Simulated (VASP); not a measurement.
Set up this calculation in VASP 6.6.1, as the native input.

```yaml
Task: single point
Functional: PBE
Dispersion: D3(BJ)
Potentials_or_basis: VASP PAW PBE potentials, release 64 (Ni, S, Te, Cl)
Cutoff: 520 eV
k_mesh: 9 × 9 × 1
Occupations: gaussian, width 0.1 eV
Spin: collinear spin
Starting_moments: "[0.0, 0.0, 0.0, 1.0] μB"
Dipole_correction: yes
Further_INCAR_settings: ALGO = Normal; EDIFF = 1e-06; NBANDS = 26; NELMDL = -8
```

The structure of NiTeSCl lies in POSCAR:

```
NiTeSCl
1.0
    3.4471068054      0.0000000000      0.0000000000
   -1.7235534027      2.9852820631      0.0000000000
    0.0000000000      0.0000000000     18.2484351033
Ni S Te Cl
1 1 1 1
Direct
    0.0000000000      0.0000000000      0.3119718096
    0.3333333333      0.6666666667      0.3698089762
    0.3333333333      0.6666666667      0.2191968778
    0.3333333333      0.8333333333      0.4836716092
```

One way to write it, as run:

INCAR

```
SYSTEM = NiTeSCl
ALGO = Normal
DIPOL = 0.5 0.5 0.346
EDIFF = 1E-6
ENCUT = 520
GGA = PE
GGA_COMPAT = .False.
IDIPOL = 3
ISIF = 2
ISMEAR = 0
ISPIN = 2
IVDW = 12
LASPH = .True.
LCHARG = .False.
LDIPOL = .True.
LMAXMIX = 4
LORBIT = 11
LREAL = .False.
LWAVE = .False.
MAGMOM = 0 0 0 1
NBANDS = 26
NELM = 200
NELMDL = -8
PREC = Accurate
SIGMA = 0.1
```

KPOINTS

```
k-points
0
Gamma
  9 9 1
  0 0 0
```

Potentials or basis: VASP PAW PBE potentials, release 64 (Ni, S, Te, Cl).

Run with:

```sh
$ cat potpaw_PBE.64/Ni/POTCAR potpaw_PBE.64/S/POTCAR potpaw_PBE.64/Te/POTCAR potpaw_PBE.64/Cl/POTCAR > POTCAR
$ mpirun -np 1 vasp_std > vasp.out
```

It gave:

The largest force is 0.868 eV/Å and the net moment is 0.00 μB per cell. The valence electrons inside the program's atomic spheres are Ni 9.40; S 3.56; Te 3.34; Cl 5.04 and the dispersion energy per atom is -0.293 eV.

Wall time 26 min on 1 thread of Intel Xeon 8259CL, on a shared host, peak memory 0.65 GiB.
